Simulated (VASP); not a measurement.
# HgTe2 in VASP: notebook

Runs on HgTe2. Level: PBE. Tasks: single point.

Everything below comes from runs of VASP 6.6.1. Logs are shortened: lines on timing, memory, paths and dates and some standing lists are left out, and cuts for length are marked.

### 1 The cell of the first run

The cell holds a sheet with vacuum, 3 atoms: a = 3.056 Å, b = 3.056 Å, c = 36.635 Å, α = 90.00°, β = 90.00°, γ = 90.00°.

### 2 Single point, PBE

File INCAR:

```
PREC = Accurate ; ENCUT = 520
EDIFF = 1E-6 ; ISMEAR = 0
SIGMA = 0.1 ; LREAL = F
LASPH = T ; NELM = 100
ALGO = Normal ; ISIF = 2
LWAVE = F ; LCHARG = T
LDIPOL = T ; IDIPOL = 3
DIPOL = 0.5 0.5 0.273 ; GGA = PE
LELF = T ; LVHAR = T
LVACPOTAV = T ; NBANDS = 19
```

File KPOINTS:

```
regular mesh
0
Gamma
  14 14 1
```

File POSCAR:

```
HgTe2
1.0
    3.0564697664      0.0000000000      0.0000000000
    0.0000000000      3.0564697664      0.0000000000
    0.0000000000      0.0000000000     36.6350309728
Hg Te
1 2
Direct
    0.0000000000      0.0000000000      0.2729627827
    0.0000000000      0.0000000000      0.3627954553
    0.0000000000      0.0000000000      0.1831301101
```

Potentials or basis: VASP PAW PBE potentials, release 64 (Hg, Te).

Command:

```
cat potpaw_PBE.64/Hg/POTCAR potpaw_PBE.64/Te/POTCAR > POTCAR
mpirun -np 1 vasp_std > vasp.out
```

OUTCAR:

```text
PREC = Accurate
   ENCUT = 520
   EDIFF = 1E-6
   ISMEAR = 0
   LREAL = F
   LASPH = T
   NELM = 100
   ISIF = 2
   GGA = PE

 ion  position               nearest neighbor table
   1  0.000  0.000  0.273-   3 3.29   2 3.29
   2  0.000  0.000  0.363-   1 3.29
   3  0.000  0.000  0.183-   1 3.29

  LATTYP: Found a simple tetragonal cell.
 ALAT       =     3.0564697664
 C/A-ratio  =    11.9860603156

  Lattice vectors:

 A1 = (   3.0564697664,   0.0000000000,   0.0000000000)
 A2 = (   0.0000000000,   3.0564697664,   0.0000000000)
 A3 = (   0.0000000000,   0.0000000000,  36.6350309728)

Analysis of symmetry for initial positions (statically):
=====================================================================
 Subroutine PRICEL returns:
 Original cell was already a primitive cell.

 Routine SETGRP: Setting up the symmetry group for a
 simple tetragonal supercell.

 Subroutine GETGRP returns: Found 16 space group operations
 (whereof  8 operations were pure point group operations)
 out of a pool of 16 trial point group operations.

The static configuration has the point symmetry C_4v.
 The point group associated with its full space group is D_4h.

Analysis of symmetry for dynamics (positions and initial velocities):
=====================================================================
 Subroutine PRICEL returns:
 Original cell was already a primitive cell.

 Routine SETGRP: Setting up the symmetry group for a
 simple tetragonal supercell.

 Subroutine GETGRP returns: Found 16 space group operations
 (whereof  8 operations were pure point group operations)
 out of a pool of 16 trial point group operations.

The dynamic configuration has the point symmetry C_4v.
 The point group associated with its full space group is D_4h.

 Subroutine INISYM returns: Found 16 space group operations
 (whereof  8 operations are pure point group operations),
 and found     1 'primitive' translations

----------------------------------------------------------------------------------------

                                     Primitive cell

  volume of cell :     342.2447

  direct lattice vectors                    reciprocal lattice vectors
     3.056469766  0.000000000  0.000000000     0.327174838  0.000000000  0.000000000
     0.000000000  3.056469766  0.000000000     0.000000000  0.327174838  0.000000000
     0.000000000  0.000000000 36.635030973     0.000000000  0.000000000  0.027296278

[... 88 lines left out ...]
   NSW    =      0    number of steps for IOM
   IBRION =     -1    ionic relax: 0-MD 1-quasi-New 2-CG
   NFREE  =      0    steps in history (QN), initial steepest desc. (CG)
   ISIF   =      2    stress and relaxation
   ISYM   =      2    0-nonsym 1-usesym 2-fastsym
   POTIM  = 0.5000    time-step for ionic-motion
   TEBEG  =    0.0;   TEEND  =   0.0 temperature during run
   PSTRESS=    0.0 pullay stress
   NELECT =      24.0000    total number of electrons
   NUPDOWN=      -1.0000    fix difference up-down
   EMIN   =  10.00;   EMAX   =-10.00  energy-range for DOS
   EFERMI =   0.00;   METHOD = LEGACY
   ISMEAR =     0;   SIGMA  =   0.10  broadening in eV -4-tet -1-fermi 0-gaus
   EFERMI_NEDOS =   21; number of points for ismear=-14 and -15
   IALGO  =     38    algorithm
   IMIX   =      4    mixing-type and parameters
     AMIX     =   0.40;   BMIX     =  1.00
     AMIX_MAG =   1.60;   BMIX_MAG =  1.00
  volume/ion in A,a.u.               =     114.08       769.86
  Fermi-wavevector in a.u.,A,eV,Ry     =   0.675097  1.275749  6.200940  0.455756
  Thomas-Fermi vector in A             =   1.752012
   LORBIT       =      0    0 simple, 1 ext, 2 COOP (PROOUT), +10 PAW based schemes
   GGA     = PE    functional components
   LHFCALC =     F    Hartree Fock is set to
   AEXX    =    0.0000 exact exchange contribution
   IVDW    =     0    specifies the selected vdW correction
   LEPSILON=     F    determine dielectric tensor
   LRPA    =     F    only Hartree local field effects (RPA)
 non-spin polarized calculation
 Gauss-broadening in eV      SIGMA  =   0.10
  energy-cutoff  :      520.00
  volume of cell :      342.24
 maximum number of plane-waves:      9280
 NGX is ok and might be reduce to    24
   NGX = 11   NGY = 11   NGZ =137

 dipolmoment           0.000000      0.000000     -0.000001 electrons x Angstroem

 number of electron      24.0000002 magnetization

 dipolmoment           0.000000      0.000000      0.000007 electrons x Angstroem

 Free energy of the ion-electron system (eV)
  ---------------------------------------------------
  ext. energy  EPLUGINS =         0.00000000
  ---------------------------------------------------
  free energy    TOTEN  =        -6.29238756 eV

  energy without entropy =       -6.28757727  energy(sigma->0) =       -6.28998241

 E-fermi :  -2.2860     XC(G=0):  -2.9168

 val. band max:       -2.2895829237   @ k =   0.5000   0.0714   0.0000
 cond. band min:      -2.2594091162   @ k =   0.4286   0.4286   0.0000
 fundamental gap:      0.0301738075
 Fermi energy:        -2.2859568422

 k-point     1 :       0.0000    0.0000    0.0000
  band No.  band energies     occupation
      1     -15.3547      2.00000
      2     -15.3306      2.00000
      3      -9.7962      2.00000
      4      -9.7050      2.00000
      5      -8.4079      2.00000
      6      -8.2249      2.00000
[... 505 lines left out ...]
      6      -8.4809      2.00000
[... 11 lines left out ...]
     18       4.2076      0.00000
     19       5.1290      0.00000

 [... further k-points ...]

------------------------ aborting loop because EDIFF is reached ----------------------------------------

  FORCE on cell =-STRESS in cart. coord.  units (eV):
  Direction    XX          YY          ZZ          XY          YZ          ZX
  --------------------------------------------------------------------------------------
  -------------------------------------------------------------------------------------
  Total        0.0120600      0.0120600      0.0289216      0.0000000      0.0000000      0.0000000
  in kB        0.0564575      0.0564575      0.1353928      0.0000000      0.0000000      0.0000000
  external PRESSURE =       0.0827693 kB  Pullay stress =       0.0000000 kB

 VOLUME and BASIS-vectors are now :
 -----------------------------------------------------------------------------
  energy-cutoff  :      520.00
  volume of cell :      342.24
      direct lattice vectors                 reciprocal lattice vectors
     3.056469766  0.000000000  0.000000000     0.327174838  0.000000000  0.000000000
     0.000000000  3.056469766  0.000000000     0.000000000  0.327174838  0.000000000
     0.000000000  0.000000000 36.635030973     0.000000000  0.000000000  0.027296278

 POSITION                                       TOTAL-FORCE (eV/Angst)
 -----------------------------------------------------------------------------------
      0.00000      0.00000     10.00000         0.000000     -0.000000      0.000000
      0.00000      0.00000     13.29102         0.000000      0.000000      0.007406
      0.00000      0.00000      6.70898         0.000000     -0.000000     -0.007406
 -----------------------------------------------------------------------------------
    total drift:                                0.000000     -0.000000      0.000100

  FREE ENERGIE OF THE ION-ELECTRON SYSTEM (eV)
  ---------------------------------------------------
  free  energy   TOTEN  =        -6.2923875576 eV

  energy  without entropy=       -6.2875772664  energy(sigma->0) =       -6.28998241

 vacuum level on the upper side and lower side of the slab         2.643         2.643
```

OSZICAR:

```text
N       E                     dE             d eps       ncg     rms          rms(c)
DAV:   1     0.174013362865E+03    0.17401E+03   -0.77559E+03  1368   0.898E+02
DAV:   2     0.790779076569E+01   -0.16611E+03   -0.15377E+03  1832   0.183E+02
DAV:   3    -0.610883812341E+01   -0.14017E+02   -0.13835E+02  1694   0.623E+01
DAV:   4    -0.643487125666E+01   -0.32603E+00   -0.32552E+00  1947   0.901E+00
DAV:   5    -0.644020423425E+01   -0.53330E-02   -0.53325E-02  1819   0.115E+00    0.939E+00
DAV:   6    -0.629504886515E+01    0.14516E+00   -0.66282E-01  1489   0.499E+00    0.597E+00
DAV:   7    -0.629257527217E+01    0.24736E-02   -0.77827E-02  1554   0.144E+00    0.749E-01
DAV:   8    -0.629226130730E+01    0.31396E-03   -0.79821E-03  1561   0.572E-01    0.191E-01
DAV:   9    -0.629222209959E+01    0.39208E-04   -0.59584E-04  1628   0.134E-01    0.834E-02
DAV:  10    -0.629228704587E+01   -0.64946E-04   -0.15723E-04  1514   0.620E-02    0.299E-02
DAV:  11    -0.629230955742E+01   -0.22512E-04   -0.11363E-05  1697   0.204E-02    0.860E-03
DAV:  12    -0.629233104307E+01   -0.21486E-04   -0.15965E-06  1290   0.682E-03    0.316E-03
DAV:  13    -0.629234529495E+01   -0.14252E-04   -0.38308E-07  1234   0.285E-03    0.955E-04
DAV:  14    -0.629236259692E+01   -0.17302E-04   -0.30346E-07  1140   0.210E-03    0.713E-04
DAV:  15    -0.629237773181E+01   -0.15135E-04   -0.25027E-07  1186   0.134E-03    0.310E-04
DAV:  16    -0.629238461262E+01   -0.68808E-05   -0.13490E-07  1128   0.860E-04    0.365E-04
DAV:  17    -0.629238724525E+01   -0.26326E-05   -0.30921E-08  1106   0.581E-04    0.185E-04
DAV:  18    -0.629238755757E+01   -0.31232E-06   -0.11622E-09  1146   0.241E-04
   1 F= -.62923876E+01 E0= -.62899824E+01  d E =-.481029E-02
```

stdout:

```text
POSCAR found type information on POSCAR HgTe
 POSCAR found :  2 types and       3 ions
 scaLAPACK will be used
 LDA part: xc-table for (Slater+PW92), standard interpolation
 POSCAR, INCAR and KPOINTS ok, starting setup
 FFT: planning ... GRIDC
 FFT: planning ... GRID_SOFT
 FFT: planning ... GRID
 WAVECAR not read
 entering main loop
 -----------------------------------------------------------------------------
|                                                                             |
|           W    W    AA    RRRRR   N    N  II  N    N   GGGG   !!!           |
|           W    W   A  A   R    R  NN   N  II  NN   N  G    G  !!!           |
|           W    W  A    A  R    R  N N  N  II  N N  N  G       !!!           |
|           W WW W  AAAAAA  RRRRR   N  N N  II  N  N N  G  GGG   !            |
|           WW  WW  A    A  R   R   N   NN  II  N   NN  G    G                |
|           W    W  A    A  R    R  N    N  II  N    N   GGGG   !!!           |
|                                                                             |
|     Did not find any points to average over, which means that no vacuum     |
|     field-free region was found. Please increase the size of  your cell     |
|     in the dimension of the dipole correction to obtain accurate            |
|     workfunction values.                                                    |
|                                                                             |
 -----------------------------------------------------------------------------
```

Wall time 3.4 min (1 thread of Intel Xeon Platinum 8375C at 2.90GHz (Ice Lake), shared host); peak memory 0.56 GiB.

Results:

```yaml
Free_energy: -6.2924 eV
Largest_force: 0.007 eV/Å
Band_gap_on_the_k_mesh: zero (band 12 reaches 0.51 eV, above the bottom of band 13 at -3.84 eV)
```

Forces on the atoms (eV/Å):
```
Hg   0.000  0.000  0.000
Te   0.000  0.000  0.007
Te   0.000  0.000 -0.007
```

Caveat: spin-orbit coupling is left out, which moves the levels of the heavy elements.

### 3 Single point, PBE

This run uses another cell than the first one, of 117.28 Å³/atom, 1.028 times its volume.

File INCAR:

```
SYSTEM = HgTe2
PREC = Accurate
ENCUT = 520
EDIFF = 1E-6
ISMEAR = 0
SIGMA = 0.1
LREAL = .False.
LASPH = .True.
NELM = 100
ALGO = Normal
ISIF = 2
LWAVE = .False.
LCHARG = .False.
LDIPOL = .True.
IDIPOL = 3
DIPOL = 0.5 0.5 0.273
GGA = PE
NBANDS = 19
```

File KPOINTS:

```
regular mesh
0
Gamma
  14 14 1
  0 0 0
```

File POSCAR:

```
HgTe2
1.0
    3.0990814082      0.0000000000      0.0000000000
    0.0000000000      3.0990814082      0.0000000000
    0.0000000000      0.0000000000     36.6350309728
Hg Te
1 2
Direct
    0.0000000000      0.0000000000      0.2729627827
    0.0000000000      0.0000000000      0.3579503809
    0.0000000000      0.0000000000      0.1879751845
```

Potentials or basis: VASP PAW PBE potentials, release 64 (Hg, Te).

Command:

```
cat potpaw_PBE.64/Hg/POTCAR potpaw_PBE.64/Te/POTCAR > POTCAR
mpirun -np 1 vasp_std > vasp.out
```

Wall time 2.8 min (1 thread of Intel Xeon Platinum 8375C at 2.90GHz (Ice Lake), shared host); peak memory 0.55 GiB.

Results (log left out):

| Property | Result |
| --- | --- |
| Free energy | -6.2740 eV |
| Largest force | 0.064 eV/Å |
| Band gap on the k mesh | zero (band 12 reaches 0.23 eV, above the bottom of band 13 at -3.94 eV) |

Forces in eV/Å, atoms in the order of the input:
```
Hg   0.000  0.000  0.000
Te   0.000  0.000  0.064
Te   0.000  0.000 -0.064
```

Levels at points of the mesh, in eV from the Fermi level:
```csv
k point,band 8,band 9,band 10,band 11,band 12,band 13,band 14,band 15,band 16,band 17
"(0.00, 0.00, 0.00)",-5.87,-3.86,-1.80,2.50,2.50,2.55,2.55,2.63,4.27,4.72
"(0.50, 0.00, 0.00)",-5.50,-5.31,-2.83,-1.87,-0.20,0.45,4.13,4.17,4.29,5.16
"(0.50, 0.50, 0.00)",-3.76,-3.76,-3.67,-3.67,-0.38,-0.03,2.66,2.66,3.06,3.11
```

Caveat: spin-orbit coupling is left out, which moves the levels of the heavy elements.
